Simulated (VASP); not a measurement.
Here is a VASP 6.6.1 calculation.

File INCAR:

```
PREC = Accurate
ENCUT = 520
EDIFF = 1E-7
ISMEAR = 0
SIGMA = 0.05
LREAL = F
LASPH = T
NELM = 80
ALGO = Normal
ISIF = 2
LWAVE = F
LCHARG = F
GGA = CA
ISYM = 0
NBANDS = 50
```

The input KPOINTS:

```
regular mesh
0
Gamma
  6 8 3
```

Contents of POSCAR:

```
SnO
1.0
    0.0000000000      0.0000000000     -4.2219700000
   -3.3550050000      0.0000000000      0.0000000000
   -1.6775025000     11.3482080000      0.0000000000
Sn O
4 4
Direct
    0.4868560000     -0.4329772500      0.8659545000
    0.4868560000     -0.1829772500      0.3659545000
    0.9868560000      0.4329772500      0.1340455000
    0.9868560000      0.1829772500      0.6340455000
    0.2631430000     -0.0978125000      0.1956250000
    0.2631430000     -0.3478125000      0.6956250000
    0.7631430000      0.0978125000      0.8043750000
    0.7631430000      0.3478125000      0.3043750000
```

Potentials or basis: VASP PAW LDA potentials, release 64 (Sn_d, O).

Run with:

```sh
$ cat potpaw_LDA.64/Sn_d/POTCAR potpaw_LDA.64/O/POTCAR > POTCAR
$ mpirun -np 1 vasp_std > vasp.out
```

(1) Predict the largest force.

(2) Estimate the pressure.

(3) Predict the band gap on the k mesh.

Answers

(1) 0.701 eV/Å.

(2) -4.9 GPa.

(3) 0.93 eV.

Caveat: the cell differs from its parent crystal (the part above a cut slid along it); the cell stands under tension; spin-orbit coupling is left out, which moves the levels of the heavy elements.

The LDA single point behind this (8 atoms in its input) needed 13 min (wall time) on one MPI rank of Intel Xeon 8481C. The host was shared with other jobs.
